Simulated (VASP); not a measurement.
# Ca26CdO27 (a cell with a defect) in VASP: electric field gradients with PBE

Aim: the electric field gradients of Ca26CdO27 (a cell with a defect) with PBE.

Program: VASP 6.6.1. These are calculated values, not measurements. Logs are shortened: lines on timing, memory, paths and dates and some standing lists are left out, and cuts for length are marked.

## Step 1: The cell of the first run

The cell holds a defect, 54 atoms: a = 10.210 Å, b = 10.210 Å, c = 10.210 Å, α = 60.00°, β = 60.00°, γ = 60.00°.

## Step 2: Electric field gradients, PBE

Input file INCAR:

```
SYSTEM = Ca26CdO27
PREC = Accurate
ENCUT = 520
EDIFF = 1E-8
ISMEAR = -1
SIGMA = 0.01
LREAL = Auto
LASPH = .True.
NELM = 80
ALGO = Normal
ISIF = 2
LWAVE = .False.
LCHARG = .False.
GGA = PE
LEFG = .True.
NBANDS = 250
LUSENCCL = .False.
```

Input file KPOINTS:

```
Automatic mesh
0
Gamma
  2 2 2
  0 0 0
```

Input file POSCAR:

```
Ca26CdO27
1.0
    0.0000000000      7.2195000000      7.2195000000
    7.2195000000      0.0000000000      7.2195000000
    7.2195000000      7.2195000000      0.0000000000
Cd Ca O
1 26 27
Direct
    0.0000000000      0.0000000000      0.0000000000
    0.0000000000      0.0000000000      0.3333333333
    0.0000000000      0.0000000000      0.6666666667
    0.0000000000      0.3333333333      0.0000000000
    0.0000000000      0.3333333333      0.3333333333
    0.0000000000      0.3333333333      0.6666666667
    0.0000000000      0.6666666667      0.0000000000
    0.0000000000      0.6666666667      0.3333333333
    0.0000000000      0.6666666667      0.6666666667
    0.3333333333      0.0000000000      0.0000000000
    0.3333333333      0.0000000000      0.3333333333
    0.3333333333      0.0000000000      0.6666666667
    0.3333333333      0.3333333333      0.0000000000
    0.3333333333      0.3333333333      0.3333333333
    0.3333333333      0.3333333333      0.6666666667
    0.3333333333      0.6666666667      0.0000000000
    0.3333333333      0.6666666667      0.3333333333
    0.3333333333      0.6666666667      0.6666666667
    0.6666666667      0.0000000000      0.0000000000
    0.6666666667      0.0000000000      0.3333333333
    0.6666666667      0.0000000000      0.6666666667
    0.6666666667      0.3333333333      0.0000000000
    0.6666666667      0.3333333333      0.3333333333
    0.6666666667      0.3333333333      0.6666666667
    0.6666666667      0.6666666667      0.0000000000
    0.6666666667      0.6666666667      0.3333333333
    0.6666666667      0.6666666667      0.6666666667
    0.1666666667      0.1666666667      0.1666666667
    0.1666666667      0.1666666667      0.5000000000
    0.1666666667      0.1666666667      0.8333333333
    0.1666666667      0.5000000000      0.1666666667
    0.1666666667      0.5000000000      0.5000000000
    0.1666666667      0.5000000000      0.8333333333
    0.1666666667      0.8333333333      0.1666666667
    0.1666666667      0.8333333333      0.5000000000
    0.1666666667      0.8333333333      0.8333333333
    0.5000000000      0.1666666667      0.1666666667
    0.5000000000      0.1666666667      0.5000000000
    0.5000000000      0.1666666667      0.8333333333
    0.5000000000      0.5000000000      0.1666666667
    0.5000000000      0.5000000000      0.5000000000
    0.5000000000      0.5000000000      0.8333333333
    0.5000000000      0.8333333333      0.1666666667
    0.5000000000      0.8333333333      0.5000000000
    0.5000000000      0.8333333333      0.8333333333
    0.8333333333      0.1666666667      0.1666666667
    0.8333333333      0.1666666667      0.5000000000
    0.8333333333      0.1666666667      0.8333333333
    0.8333333333      0.5000000000      0.1666666667
    0.8333333333      0.5000000000      0.5000000000
    0.8333333333      0.5000000000      0.8333333333
    0.8333333333      0.8333333333      0.1666666667
    0.8333333333      0.8333333333      0.5000000000
    0.8333333333      0.8333333333      0.8333333333
```

Potentials or basis: VASP PAW PBE potentials, release 64 (Cd, Ca_sv, O).

Started as:

```bash
cat potpaw_PBE.64/Cd/POTCAR potpaw_PBE.64/Ca_sv/POTCAR potpaw_PBE.64/O/POTCAR > POTCAR
mpirun -np 1 vasp_std > vasp.out
```

OUTCAR:

```text
SYSTEM = Ca26CdO27
   PREC = Accurate
   ENCUT = 520
   EDIFF = 1E-8
   ISMEAR = -1
   LREAL = Auto
   LASPH = .True.
   NELM = 80
   ISIF = 2
   GGA = PE

 ion  position               nearest neighbor table
   1  0.000  0.000  0.000-  30 2.41  34 2.41  36 2.41  46 2.41  48 2.41  52 2.41  10 3.40  12 3.40
                            16 3.40  19 3.40  20 3.40  22 3.40   2 3.40   3 3.40   4 3.40   6 3.40
   2  0.000  0.000  0.333-  34 2.41  46 2.41  35 2.41  28 2.41  47 2.41  53 2.41   1 3.40
   3  0.000  0.000  0.667-  36 2.41  48 2.41  29 2.41  47 2.41  35 2.41  54 2.41   1 3.40
   4  0.000  0.333  0.000-  30 2.41  46 2.41  33 2.41  28 2.41  49 2.41  51 2.41   1 3.40
   5  0.000  0.333  0.333-  28 2.41  47 2.41  49 2.41  29 2.41  31 2.41  50 2.41
   6  0.000  0.333  0.667-  29 2.41  30 2.41  48 2.41  51 2.41  50 2.41  32 2.41   1 3.40
   7  0.000  0.667  0.000-  36 2.41  52 2.41  31 2.41  49 2.41  33 2.41  54 2.41   1 3.40
   8  0.000  0.667  0.333-  31 2.41  34 2.41  52 2.41  53 2.41  32 2.41  50 2.41   1 3.40
   9  0.000  0.667  0.667-  54 2.41  35 2.41  33 2.41  51 2.41  53 2.41  32 2.41
  10  0.333  0.000  0.000-  30 2.41  34 2.41  28 2.41  39 2.41  43 2.41  45 2.41   1 3.40
  11  0.333  0.000  0.333-  28 2.41  35 2.41  43 2.41  37 2.41  29 2.41  44 2.41
  12  0.333  0.000  0.667-  29 2.41  30 2.41  36 2.41  45 2.41  44 2.41  38 2.41   1 3.40
  13  0.333  0.333  0.000-  28 2.41  33 2.41  39 2.41  37 2.41  31 2.41  42 2.41
  14  0.333  0.333  0.333-  29 2.41  31 2.41  37 2.41  32 2.41  38 2.41  40 2.41
  15  0.333  0.333  0.667-  30 2.41  32 2.41  33 2.41  38 2.41  39 2.41  41 2.41
  16  0.333  0.667  0.000-  31 2.41  34 2.41  36 2.41  45 2.41  42 2.41  40 2.41   1 3.40
  17  0.333  0.667  0.333-  34 2.41  32 2.41  35 2.41  40 2.41  43 2.41  41 2.41
  18  0.333  0.667  0.667-  36 2.41  35 2.41  33 2.41  42 2.41  44 2.41  41 2.41
[... 34 lines left out ...]
  53  0.833  0.833  0.500-  27 2.41  20 2.41   8 2.41   2 2.41  21 2.41   9 2.41
  54  0.833  0.833  0.833-   9 2.41  21 2.41  25 2.41  19 2.41   7 2.41   3 2.41

  LATTYP: Found a face centered cubic cell.
 ALAT       =    14.4390000000

  Lattice vectors:

 A1 = (   0.0000000000,   7.2195000000,   7.2195000000)
 A2 = (   7.2195000000,   0.0000000000,   7.2195000000)
 A3 = (   7.2195000000,   7.2195000000,   0.0000000000)

Analysis of symmetry for initial positions (statically):
=====================================================================
 Subroutine PRICEL returns:
 Original cell was already a primitive cell.

 Routine SETGRP: Setting up the symmetry group for a
 face centered cubic supercell.

 Subroutine GETGRP returns: Found 48 space group operations
 (whereof 48 operations were pure point group operations)
 out of a pool of 48 trial point group operations.

The static configuration has the point symmetry O_h .

Analysis of symmetry for dynamics (positions and initial velocities):
=====================================================================
 Subroutine PRICEL returns:
 Original cell was already a primitive cell.

 Routine SETGRP: Setting up the symmetry group for a
 face centered cubic supercell.

 Subroutine GETGRP returns: Found 48 space group operations
 (whereof 48 operations were pure point group operations)
 out of a pool of 48 trial point group operations.

The dynamic configuration has the point symmetry O_h .

 Subroutine INISYM returns: Found 48 space group operations
 (whereof 48 operations are pure point group operations),
 and found     1 'primitive' translations

----------------------------------------------------------------------------------------

                                     Primitive cell

  volume of cell :     752.5777

  direct lattice vectors                    reciprocal lattice vectors
     0.000000000  7.219500000  7.219500000    -0.069256874  0.069256874  0.069256874
     7.219500000  0.000000000  7.219500000     0.069256874 -0.069256874  0.069256874
     7.219500000  7.219500000  0.000000000     0.069256874  0.069256874 -0.069256874

  length of vectors
[... 176 lines left out ...]
   NUPDOWN=      -1.0000    fix difference up-down
   EMIN   =  10.00;   EMAX   =-10.00  energy-range for DOS
   EFERMI =   0.00;   METHOD = LEGACY
   ISMEAR =    -1;   SIGMA  =   0.01  broadening in eV -4-tet -1-fermi 0-gaus
   EFERMI_NEDOS =   21; number of points for ismear=-14 and -15
   IALGO  =     38    algorithm
   IMIX   =      4    mixing-type and parameters
     AMIX     =   0.40;   BMIX     =  1.00
     AMIX_MAG =   1.60;   BMIX_MAG =  1.00
  volume/ion in A,a.u.               =      13.94        94.05
  Fermi-wavevector in a.u.,A,eV,Ry     =   1.362660  2.575055 25.263886  1.856843
  Thomas-Fermi vector in A             =   2.489131
   LORBIT       =      0    0 simple, 1 ext, 2 COOP (PROOUT), +10 PAW based schemes
   GGA     = PE    functional components
   LHFCALC =     F    Hartree Fock is set to
   AEXX    =    0.0000 exact exchange contribution
   IVDW    =     0    specifies the selected vdW correction
   LEPSILON=     F    determine dielectric tensor
   LRPA    =     F    only Hartree local field effects (RPA)
 non-spin polarized calculation
  energy-cutoff  :      520.00
  volume of cell :      752.58
 maximum number of plane-waves:     20276
 NGX is ok and might be reduce to    80

 number of electron     434.0000002 magnetization

 Free energy of the ion-electron system (eV)
  ---------------------------------------------------
  ext. energy  EPLUGINS =         0.00000000
  ---------------------------------------------------
  free energy    TOTEN  =      -340.74263720 eV

  energy without entropy =     -340.74263720  energy(sigma->0) =     -340.74263720

 E-fermi :   2.4934     XC(G=0): -10.4865

 val. band max:        2.2610350515   @ k =   0.0000   0.0000   0.0000
 cond. band min:       6.0148578772   @ k =   0.5000   0.5000   0.0000
 fundamental gap:      3.7538228258
 Fermi energy:         2.4934357003

 k-point     1 :       0.0000    0.0000    0.0000
  band No.  band energies     occupation
      1     -35.3859      2.00000
      2     -35.3272      2.00000
      3     -35.3272      2.00000
      4     -35.3272      2.00000
      5     -35.3127      2.00000
      6     -35.3048      2.00000
[... 685 lines left out ...]
    228       7.6711      0.00000
    229       7.6739      0.00000
 [bands above 229 left out]

------------------------ aborting loop because EDIFF is reached ----------------------------------------

  FORCE on cell =-STRESS in cart. coord.  units (eV):
  Direction    XX          YY          ZZ          XY          YZ          ZX
  --------------------------------------------------------------------------------------
  -------------------------------------------------------------------------------------
  Total        7.4194725      7.4194725      7.4194725      0.0000000      0.0000000      0.0000000
  in kB       15.7954592     15.7954592     15.7954592      0.0000000      0.0000000      0.0000000
  external PRESSURE =      15.7954592 kB  Pullay stress =       0.0000000 kB

 VOLUME and BASIS-vectors are now :
 -----------------------------------------------------------------------------
  energy-cutoff  :      520.00
  volume of cell :      752.58
      direct lattice vectors                 reciprocal lattice vectors
     0.000000000  7.219500000  7.219500000    -0.069256874  0.069256874  0.069256874
     7.219500000  0.000000000  7.219500000     0.069256874 -0.069256874  0.069256874
     7.219500000  7.219500000  0.000000000     0.069256874  0.069256874 -0.069256874

 POSITION                                       TOTAL-FORCE (eV/Angst)
 -----------------------------------------------------------------------------------
      0.00000      0.00000      0.00000        -0.000000      0.000000     -0.000000
      2.40650      2.40650      0.00000        -0.136989     -0.136989     -0.000000
      4.81300      4.81300      0.00000         0.136989      0.136989     -0.000000
      2.40650      0.00000      2.40650        -0.136989      0.000000     -0.136989
      4.81300      2.40650      2.40650        -0.010450      0.010450      0.010450
      7.21950      4.81300      2.40650        -0.000000      0.136989     -0.136989
[... 46 lines left out ...]
      9.62600      9.62600     12.03250         0.011813      0.011813     -0.011813
     12.03250     12.03250     12.03250        -0.011813     -0.011813     -0.011813
 -----------------------------------------------------------------------------------
    total drift:                               -0.000000     -0.000000      0.000000

  FREE ENERGIE OF THE ION-ELECTRON SYSTEM (eV)
  ---------------------------------------------------
  free  energy   TOTEN  =      -340.7426372015 eV

  energy  without entropy=     -340.7426372015  energy(sigma->0) =     -340.74263720

 Electric field gradients (V/A^2)
---------------------------------------------------------------------
 ion       V_xx      V_yy      V_zz      V_xy      V_xz      V_yz
---------------------------------------------------------------------
   1       0.000     0.000    -0.000     0.002     0.002     0.002
   2       0.091     0.091    -0.182    -0.785    -0.000    -0.000
   3       0.091     0.091    -0.182    -0.785    -0.000    -0.000
   4       0.091    -0.182     0.091    -0.000    -0.785    -0.000
   5       0.000    -0.000    -0.000     0.024     0.024    -0.025
   6      -0.181     0.090     0.090    -0.001    -0.001     0.784
[... 46 lines left out ...]
  53      -0.000    -0.000     0.001    -0.318     0.317     0.317
  54      -0.000    -0.000    -0.000    -0.318    -0.318    -0.318
---------------------------------------------------------------------

 Electric field gradients after diagonalization (V/A^2)
 (convention: |V_zz| > |V_xx| > |V_yy|)
----------------------------------------------------------------------
 ion       V_xx      V_yy      V_zz     asymmetry (V_yy - V_xx)/ V_zz
----------------------------------------------------------------------
   1      -0.002    -0.002     0.004       0.000
   2      -0.694    -0.182     0.876       0.585
   3      -0.694    -0.182     0.876       0.585
   4      -0.694    -0.182     0.876       0.585
   5       0.025     0.024    -0.049       0.007
   6      -0.694    -0.181     0.874       0.587
[... 46 lines left out ...]
  53       0.318     0.317    -0.635       0.001
  54       0.318     0.318    -0.637       0.000
----------------------------------------------------------------------

           NMR quadrupolar parameters

 Cq : quadrupolar parameter    Cq=e*Q*V_zz/h
 eta: asymmetry parameters     (V_yy - V_xx)/ V_zz
 Q  : nuclear electric quadrupole moment in mb (millibarn)
----------------------------------------------------------------------
 ion       Cq(MHz)       eta       Q (mb)
----------------------------------------------------------------------
   1       0.000       0.000       1.000
   2       0.002       0.585       1.000
   3       0.002       0.585       1.000
   4       0.002       0.585       1.000
   5      -0.000       0.007       1.000
   6       0.002       0.587       1.000
[... 46 lines left out ...]
  53      -0.002       0.001       1.000
  54      -0.002       0.000       1.000
----------------------------------------------------------------------
```

Wall time 5.2 min (1 × NVIDIA H100 80GB with 1 thread of AMD EPYC 7R13 (Zen 3), shared host); peak memory 1.9 GiB.

Results:

```
Free energy                             : -340.7426 eV
Pressure                                : 1.6 GPa
Largest force                           : 0.325 eV/Å
Band gap on the k mesh                  : 3.75 eV
Largest electric field gradient by atom : Cd +0.0; Ca +0.9, -0.0, -0.1, +3.0 (each value once); O -0.6, +33.5, -0.2, -0.0 (each value once) V/Å²
```

Forces in eV/Å, atoms in the order of the input:
```
Cd   0.000  0.000  0.000
Ca  -0.137 -0.137  0.000
Ca   0.137  0.137  0.000
Ca  -0.137  0.000 -0.137
Ca  -0.010  0.010  0.010
Ca   0.000  0.137 -0.137
Ca   0.137  0.000  0.137
Ca   0.000 -0.137  0.137
Ca   0.010 -0.010 -0.010
Ca   0.000 -0.137 -0.137
Ca   0.010 -0.010  0.010
Ca   0.137  0.000 -0.137
Ca   0.010  0.010 -0.010
Ca  -0.010 -0.010 -0.010
Ca   0.000  0.000 -0.016
Ca   0.137 -0.137  0.000
Ca   0.000 -0.016  0.000
Ca   0.016  0.000  0.000
Ca   0.000  0.137  0.137
Ca  -0.137  0.000  0.137
Ca  -0.010  0.010 -0.010
Ca  -0.137  0.137  0.000
Ca  -0.016  0.000  0.000
Ca   0.000  0.016  0.000
Ca  -0.010 -0.010  0.010
Ca   0.000  0.000  0.016
Ca   0.010  0.010  0.010
O    0.012  0.012  0.012
O   -0.012 -0.012  0.012
O    0.000  0.000  0.325
O   -0.012  0.012 -0.012
O    0.000  0.012  0.012
O   -0.012  0.000  0.012
O    0.000  0.325  0.000
O   -0.012  0.012  0.000
O   -0.325  0.000  0.000
O    0.012 -0.012 -0.012
O    0.012  0.000  0.012
O    0.000 -0.012  0.012
O    0.012  0.012  0.000
O    0.000  0.000  0.000
O   -0.012 -0.012  0.000
O    0.000  0.012 -0.012
O   -0.012  0.000 -0.012
O   -0.012  0.012  0.012
O    0.325  0.000  0.000
O    0.012 -0.012  0.000
O    0.000 -0.325  0.000
O    0.012  0.000 -0.012
O    0.000 -0.012 -0.012
O    0.012 -0.012  0.012
O    0.000  0.000 -0.325
O    0.012  0.012 -0.012
O   -0.012 -0.012 -0.012
```

Electric field gradients, principal values (V/Å²):
```
 atom    least   middle  greatest (by size)
 1 Cd   -0.002   -0.002               0.004
 2 Ca   -0.182   -0.694               0.876
 3 Ca   -0.182   -0.694               0.876
 4 Ca   -0.182   -0.694               0.876
 5 Ca    0.024    0.025              -0.049
 6 Ca   -0.181   -0.694               0.874
 7 Ca   -0.182   -0.694               0.876
 8 Ca   -0.181   -0.694               0.874
 9 Ca    0.024    0.025              -0.049
10 Ca   -0.182   -0.694               0.876
11 Ca    0.024    0.025              -0.049
12 Ca   -0.181   -0.694               0.874
13 Ca    0.024    0.025              -0.049
14 Ca    0.025    0.025              -0.050
15 Ca   -1.479   -1.480               2.959
16 Ca   -0.181   -0.694               0.874
17 Ca   -1.479   -1.480               2.959
18 Ca   -1.479   -1.480               2.959
19 Ca   -0.182   -0.694               0.876
20 Ca   -0.181   -0.694               0.874
21 Ca    0.024    0.025              -0.049
22 Ca   -0.181   -0.694               0.874
23 Ca   -1.479   -1.480               2.959
24 Ca   -1.479   -1.480               2.959
25 Ca    0.024    0.025              -0.049
26 Ca   -1.479   -1.480               2.959
27 Ca    0.025    0.025              -0.050
 28 O    0.318    0.318              -0.637
 29 O    0.317    0.318              -0.635
 30 O  -16.729  -16.730              33.459
 31 O    0.317    0.318              -0.635
 32 O    0.075    0.089              -0.164
 33 O    0.076    0.086              -0.162
 34 O  -16.729  -16.730              33.459
 35 O    0.076    0.086              -0.162
 36 O  -16.729  -16.730              33.459
 37 O    0.317    0.318              -0.635
 38 O    0.075    0.089              -0.164
 39 O    0.076    0.086              -0.162
 40 O    0.075    0.089              -0.164
 41 O    0.002    0.002              -0.003
 42 O    0.075    0.089              -0.164
 43 O    0.076    0.086              -0.162
 44 O    0.075    0.089              -0.164
 45 O    0.317    0.318              -0.635
 46 O  -16.729  -16.730              33.459
 47 O    0.076    0.086              -0.162
 48 O  -16.729  -16.730              33.459
 49 O    0.076    0.086              -0.162
 50 O    0.075    0.089              -0.164
 51 O    0.317    0.318              -0.635
 52 O  -16.729  -16.730              33.459
 53 O    0.317    0.318              -0.635
 54 O    0.318    0.318              -0.637
```

Caveat: without QUAD_EFG the Cq values of the log hold for a quadrupole moment of 1 mb, not for the nuclei.
